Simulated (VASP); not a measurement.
# LiNbO3 (P-1) in VASP: single point with LDA

Aim: the single point of LiNbO3 with LDA.

Program: VASP 6.6.1. These are calculated values, not measurements. Logs are shortened: lines on timing, memory, paths and dates and some standing lists are left out, and cuts for length are marked.

### Step 1. The cell of the first run

The typed cell holds 10 atoms: a = 5.514 Å, b = 5.471 Å, c = 5.493 Å, α = 55.98°, β = 55.74°, γ = 55.86°.

### Step 2. Single point, LDA (strain +0.0100 x Voigt [0, 0, 0, 0, 1, 0])

INCAR

```
PREC = Accurate ; ENCUT = 520
EDIFF = 1E-6 ; ISMEAR = 0
SIGMA = 0.05 ; LREAL = F
LASPH = T ; NELM = 100
ALGO = Normal ; ISIF = 2
LWAVE = F ; LCHARG = F
GGA = CA ; NBANDS = 45
```

KPOINTS

```
regular mesh
0
Gamma
  6 6 6
```

POSCAR

```
LiNbO3
1.0
    2.5959401146      1.4854305313      4.6326568558
   -2.5497421881      1.4854305313      4.6069284442
    0.0230989632     -2.9708610626      4.6197926500
Li Nb O
2 2 6
Direct
    0.3567148649      0.3567148649      0.3567148649
    0.6432851351      0.6432851351      0.6432851351
    0.1441165908      0.1441165908      0.1441165908
    0.8558834092      0.8558834092      0.8558834092
    0.5602157378      0.9564037177      0.2200141155
    0.2200141155      0.5602157378      0.9564037177
    0.9564037177      0.2200141155      0.5602157378
    0.4397842622      0.0435962823      0.7799858845
    0.7799858845      0.4397842622      0.0435962823
    0.0435962823      0.7799858845      0.4397842622
```

Potentials or basis: VASP PAW LDA potentials, release 64 (Li_sv, Nb_sv, O).

On the command line:

```sh
cat potpaw_LDA.64/Li_sv/POTCAR potpaw_LDA.64/Nb_sv/POTCAR potpaw_LDA.64/O/POTCAR > POTCAR
mpirun -np 1 vasp_std > vasp.out
```

OUTCAR:

```text
PREC = Accurate
   ENCUT = 520
   EDIFF = 1E-6
   ISMEAR = 0
   LREAL = F
   LASPH = T
   NELM = 100
   ISIF = 2
   GGA = CA

 ion  position               nearest neighbor table
   1  0.357  0.357  0.357-  10 2.09   9 2.10   8 2.10   5 2.18   7 2.20   6 2.20
   2  0.643  0.643  0.643-   7 2.09   6 2.10   5 2.10   8 2.18  10 2.20   9 2.20
   3  0.144  0.144  0.144-   8 1.87  10 1.88   9 1.89   6 2.09   7 2.09   5 2.11   4 3.03   4 3.04
                             4 3.04
   4  0.856  0.856  0.856-   5 1.87   7 1.88   6 1.89   9 2.09  10 2.09   8 2.11   3 3.03   3 3.04
                             3 3.04
   5  0.560  0.956  0.220-   4 1.87   2 2.10   3 2.11   1 2.18
   6  0.220  0.560  0.956-   4 1.89   3 2.09   2 2.10   1 2.20
   7  0.956  0.220  0.560-   4 1.88   2 2.09   3 2.09   1 2.20
   8  0.440  0.044  0.780-   3 1.87   1 2.10   4 2.11   2 2.18
   9  0.780  0.440  0.044-   3 1.89   4 2.09   1 2.10   2 2.20
  10  0.044  0.780  0.440-   3 1.88   1 2.09   4 2.09   2 2.20

  LATTYP: Found a triclinic cell.
 ALAT       =     5.1456983829
 B/A-ratio  =     1.0000000000
 C/A-ratio  =     1.0632117332
 COS(alpha) =     0.0042162073
 COS(beta)  =     0.4660540685
 COS(gamma) =     0.4999906251

  Lattice vectors:

 A1 = (   2.5728411513,  -4.4562915939,   0.0128642058)
 A2 = (  -2.5728411514,  -4.4562915939,  -0.0128642058)
 A3 = (   2.5497421881,  -1.4854305313,  -4.6069284442)

Analysis of symmetry for initial positions (statically):
=====================================================================
 Subroutine PRICEL returns:
 Original cell was already a primitive cell.

 Routine SETGRP: Setting up the symmetry group for a
 triclinic supercell.

 Subroutine GETGRP returns: Found  2 space group operations
 (whereof  2 operations were pure point group operations)
 out of a pool of  2 trial point group operations.

The static configuration has the point symmetry S_2 .

Analysis of symmetry for dynamics (positions and initial velocities):
=====================================================================
 Subroutine PRICEL returns:
 Original cell was already a primitive cell.

 Routine SETGRP: Setting up the symmetry group for a
 triclinic supercell.

 Subroutine GETGRP returns: Found  2 space group operations
 (whereof  2 operations were pure point group operations)
 out of a pool of  2 trial point group operations.

The dynamic configuration has the point symmetry S_2 .

[... 122 lines left out ...]
   POTIM  = 0.5000    time-step for ionic-motion
   TEBEG  =    0.0;   TEEND  =   0.0 temperature during run
   PSTRESS=    0.0 pullay stress
   NELECT =      68.0000    total number of electrons
   NUPDOWN=      -1.0000    fix difference up-down
   EMIN   =  10.00;   EMAX   =-10.00  energy-range for DOS
   EFERMI =   0.00;   METHOD = LEGACY
   ISMEAR =     0;   SIGMA  =   0.05  broadening in eV -4-tet -1-fermi 0-gaus
   EFERMI_NEDOS =   21; number of points for ismear=-14 and -15
   IALGO  =     38    algorithm
   IMIX   =      4    mixing-type and parameters
     AMIX     =   0.40;   BMIX     =  1.00
     AMIX_MAG =   1.60;   BMIX_MAG =  1.00
  volume/ion in A,a.u.               =      10.59        71.49
  Fermi-wavevector in a.u.,A,eV,Ry     =   1.412218  2.668705 27.134910  1.994360
  Thomas-Fermi vector in A             =   2.533989
   LORBIT       =      0    0 simple, 1 ext, 2 COOP (PROOUT), +10 PAW based schemes
   GGA     = CA    functional components
   LHFCALC =     F    Hartree Fock is set to
   AEXX    =    0.0000 exact exchange contribution
   IVDW    =     0    specifies the selected vdW correction
   LEPSILON=     F    determine dielectric tensor
   LRPA    =     F    only Hartree local field effects (RPA)
 non-spin polarized calculation
 Gauss-broadening in eV      SIGMA  =   0.05
  energy-cutoff  :      520.00
  volume of cell :      105.93
 maximum number of plane-waves:      2888
 NGX is ok and might be reduce to    42
   NGX = 21   NGY = 21   NGZ = 21

 number of electron      67.9999996 magnetization

 Free energy of the ion-electron system (eV)
  ---------------------------------------------------
  ext. energy  EPLUGINS =         0.00000000
  ---------------------------------------------------
  free energy    TOTEN  =       -87.17595015 eV

  energy without entropy =      -87.17595015  energy(sigma->0) =      -87.17595015

 E-fermi :   3.4888     XC(G=0): -11.3023

 val. band max:        3.1697421928   @ k =  -0.1667   0.3333   0.3333
 cond. band min:       7.0897013061   @ k =   0.1667  -0.3333   0.1667
 fundamental gap:      3.9199591133
 Fermi energy:         3.4887962584

 k-point     1 :       0.0000    0.0000    0.0000
  band No.  band energies     occupation
      1     -50.4369      2.00000
      2     -50.3337      2.00000
      3     -38.0072      2.00000
      4     -37.9929      2.00000
      5     -27.1949      2.00000
      6     -27.1749      2.00000
[... 1141 lines left out ...]
     44      12.3486      0.00000
     45      13.1243      0.00000

 [... further k-points ...]

------------------------ aborting loop because EDIFF is reached ----------------------------------------

  FORCE on cell =-STRESS in cart. coord.  units (eV):
  Direction    XX          YY          ZZ          XY          YZ          ZX
  --------------------------------------------------------------------------------------
  -------------------------------------------------------------------------------------
  Total       -0.1181779      0.5435368      0.0561954     -0.0307921     -0.0010689     -0.7300145
  in kB       -1.7873866      8.2207480      0.8499306     -0.4657173     -0.0161665    -11.0411387
  external PRESSURE =       2.4277640 kB  Pullay stress =       0.0000000 kB

 VOLUME and BASIS-vectors are now :
 -----------------------------------------------------------------------------
  energy-cutoff  :      520.00
  volume of cell :      105.93
      direct lattice vectors                 reciprocal lattice vectors
     2.595940115  1.485430531  4.632656856     0.193981771  0.112200916  0.071183402
    -2.549742188  1.485430531  4.606928444    -0.194703322  0.112200916  0.073126827
     0.023098963 -2.970861063  4.619792650    -0.000360776 -0.224401833  0.072155114

 POSITION                                       TOTAL-FORCE (eV/Angst)
 -----------------------------------------------------------------------------------
      0.02472      0.00000      4.94385         0.012963      0.001839     -0.002725
      0.04458      0.00000      8.91553        -0.012963     -0.001839      0.002725
      0.00999      0.00000      1.99737        -0.122129      0.073483      0.032392
      0.05931      0.00000     11.86201         0.122129     -0.073483     -0.032392
     -0.97921      1.59920      8.01779        -0.105215     -0.085825      0.010492
     -0.83517     -1.68237      8.01851        -0.111650      0.028187     -0.024718
      1.93473      0.08316      8.03236        -0.089468      0.074715      0.108391
      1.04851     -1.59920      5.84159         0.105215      0.085825     -0.010492
      0.90447      1.68237      5.84087         0.111650     -0.028187      0.024718
     -1.86543     -0.08316      5.82702         0.089468     -0.074715     -0.108391
 -----------------------------------------------------------------------------------
    total drift:                               -0.000000     -0.000000      0.000000

  FREE ENERGIE OF THE ION-ELECTRON SYSTEM (eV)
  ---------------------------------------------------
  free  energy   TOTEN  =       -87.1759501495 eV

  energy  without entropy=      -87.1759501495  energy(sigma->0) =      -87.17595015
```

Run time: 15 min. Hardware: 1 thread of Intel Xeon 8259CL, shared host; peak memory 0.51 GiB.

What came out:

- Free energy: -87.1760 eV
- Largest force: 0.159 eV/Å
- Band gap on the k mesh: 3.92 eV (least direct gap 3.93 eV)

Forces in eV/Å, atoms in the order of the input:
```
Li   0.013  0.002 -0.003
Li  -0.013 -0.002  0.003
Nb  -0.122  0.073  0.032
Nb   0.122 -0.073 -0.032
O   -0.105 -0.086  0.010
O   -0.112  0.028 -0.025
O   -0.089  0.075  0.108
O    0.105  0.086 -0.010
O    0.112 -0.028  0.025
O    0.089 -0.075 -0.108
```

Caveat: the cell differs from its parent crystal (strain +0.0100 x Voigt [0, 0, 0, 0, 1, 0]); the cutoff is under 1.25 times the usual one of these potentials, so pressure, stress and relaxed cells hold a basis-set (Pulay) error.
